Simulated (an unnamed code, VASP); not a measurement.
## One calculation of Ge32H20CO, two programs

```xyz
54
Lattice="8.0016 8.0016 0.0000 -8.0016 8.0016 0.0000 0.0000 0.0000 20.9129" Properties=species:S:1:pos:R:3 pbc="T T T"
Ge   -4.9761   -0.0017    7.1462
Ge    1.0435   -4.0580    7.1745
Ge    0.7590   -0.0032    7.5505
Ge    1.0439    4.0518    7.1744
Ge    3.4975   -3.9872    8.0164
Ge    3.2741   -0.0003    7.4674
Ge    3.4978    3.9832    8.0165
Ge    8.5808   -0.0035    8.0010
Ge   -4.0500    2.1284    6.3512
Ge    0.0627   -1.9898    6.2728
Ge    0.0599    1.9845    6.2757
Ge    0.0494    6.1367    6.3450
Ge    3.9370   -2.1056    6.3485
Ge    3.9353    2.1039    6.3459
Ge    3.9537    5.8705    6.3530
Ge    8.0487    1.8593    6.3472
Ge   -2.0210    2.0019    4.9072
Ge    2.0464   -2.0066    4.7779
Ge    2.0435    2.0067    4.7780
Ge    2.0116    5.9963    4.7895
Ge    5.9867   -2.0031    4.9323
Ge    5.9859    2.0025    4.9318
Ge    5.9817    5.9992    4.9072
Ge   10.0110    2.0058    4.7896
Ge   -2.0004    0.0000    3.4394
Ge    2.0004   -4.0008    3.4394
Ge    2.0004    0.0000    3.4394
Ge    2.0004    4.0008    3.4394
Ge    6.0012   -4.0008    3.4394
Ge    6.0012    0.0000    3.4394
Ge    6.0012    4.0008    3.4394
Ge   10.0020    0.0000    3.4394
H    -0.7838    0.0000    2.5000
H    -3.2170    0.0000    2.5000
H     3.2170   -4.0008    2.5000
H     0.7838   -4.0008    2.5000
H     3.2170    0.0000    2.5000
H     0.7838    0.0000    2.5000
H     3.2170    4.0008    2.5000
H     0.7838    4.0008    2.5000
H     7.2178   -4.0008    2.5000
H     4.7846   -4.0008    2.5000
H     7.2178    0.0000    2.5000
H     4.7846    0.0000    2.5000
H     7.2178    4.0008    2.5000
H     4.7846    4.0008    2.5000
H    11.2186    0.0000    2.5000
H     8.7854    0.0000    2.5000
H     0.1797   -0.0020    8.9912
H     5.6536    0.9107    8.9694
H     5.6647   -0.8790    8.9907
H     5.3766    0.0320   10.5009
O     3.7719    0.0069    9.2286
C     5.1778    0.0180    9.4198
```

Alike in both runs: task single point; functional revPBE; dispersion D3(BJ); k mesh 1 × 1 × 1; occupations gaussian, width 0.03 eV; no spin polarisation.

|  | VASP | unnamed code |
| --- | --- | --- |
| version | VASP 6.6.1 | unnamed code |
| potentials or method | VASP PAW PBE potentials, release 64 (Ge_d, H, O, C) | scalar-relativistic, plane waves, PAW |
| plane-wave cutoff (eV) | 520 | 420 |
| valence electrons in the cell | 478 | 478 |

The unnamed code gave:

* rms of the force components (eV/Å): 0.127

Problem. What did VASP give for the same quantities?

Solution. rms of the force components (eV/Å): 0.131.

VASP's potentials were made for PBE, not for revPBE. The unnamed code's warnings: dispersion switch in reach.

How long it took:

|  | VASP | unnamed code |
| --- | --- | --- |
| wall time | not given | 2.1 s |
| run on | 1 core | 4 threads |
| processor | AMD EPYC 7R13 (Zen 3) | AMD EPYC 7R13 (Zen 3) |
| GPUs | none | 1 NVIDIA H100 GPU |
| launch command | `mpirun -np 1 vasp_gam > vasp.out` | not recorded |

Each run was timed once on a host shared with other jobs, which can slow it. A time includes anything else that the run computed. The unnamed code was a development build. These times show the scale of the cost.
